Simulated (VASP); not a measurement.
Here is a VASP 6.6.1 calculation.

File POSCAR:

```
MnS
1.0
    0.0000000000      2.8126142859      2.8126142859
    2.8126142859      0.0000000000      2.8126142859
    2.8126142859      2.8126142859      0.0000000000
Mn S
1 1
Direct
    0.0000000000      0.0000000000      0.0000000000
    0.7500000000      0.7500000000      0.7500000000
```

File INCAR.step1:

```
SYSTEM = MnS
PREC = Accurate
ENCUT = 520
ISMEAR = -1
SIGMA = 0.05
LREAL = .False.
LASPH = .True.
NELM = 150
ISPIN = 2
MAGMOM = 4 0
LMAXMIX = 4
NBANDS = 20
GGA = PE
ALGO = Normal
EDIFF = 1E-4
LWAVE = .True.
LCHARG = .False.
```

Contents of INCAR.step2:

```
SYSTEM = MnS
PREC = Accurate
ENCUT = 520
EDIFF = 1E-6
ISMEAR = -1
SIGMA = 0.05
LREAL = .False.
LASPH = .True.
NELM = 150
ALGO = Normal
ISIF = 2
LWAVE = .False.
LCHARG = .False.
ISPIN = 2
MAGMOM = 4 0
LORBIT = 11
LMAXMIX = 4
METAGGA = R2SCAN
LMIXTAU = .True.
LUSE_VDW = .True.
IVDW_NL = 2
BPARAM = 11.95
CPARAM = 0.0093
NBANDS = 20
ISTART = 1
```

Contents of KPOINTS:

```
Automatic mesh
0
Gamma
  9 9 9
  0 0 0
```

Potentials or basis: VASP PAW PBE potentials, release 64 (Mn_pv, S).

The run is started by

```sh
$ cat potpaw_PBE.64/Mn_pv/POTCAR potpaw_PBE.64/S/POTCAR > POTCAR
$ cp INCAR.step1 INCAR
$ mpirun -np 1 vasp_std > vasp.out
$ cp INCAR.step2 INCAR
$ mpirun -np 1 vasp_std > vasp.out
```

(1) Estimate the band gap on the k mesh.

(2) What does it give for the pressure?

(3) Predict the net moment.

Results:

(1) 0.64 eV (least direct gap 1.17 eV).

(2) 0.1 GPa.

(3) 5.00 μB per cell.

Caveat: the PAW data sets were made with another functional, which shifts forces and pressure a little; an odd mesh through Γ misses points on the zone boundary, where band edges can lie; a cell with one magnetic atom can't hold antiferromagnetic order, which such compounds often take.

Timing: the VASP run behind this (2 atoms in its input) needed 1.9 min on one MPI rank of Intel Xeon 6975P-C (Granite Rapids). The host was shared with other jobs, which can slow a run.
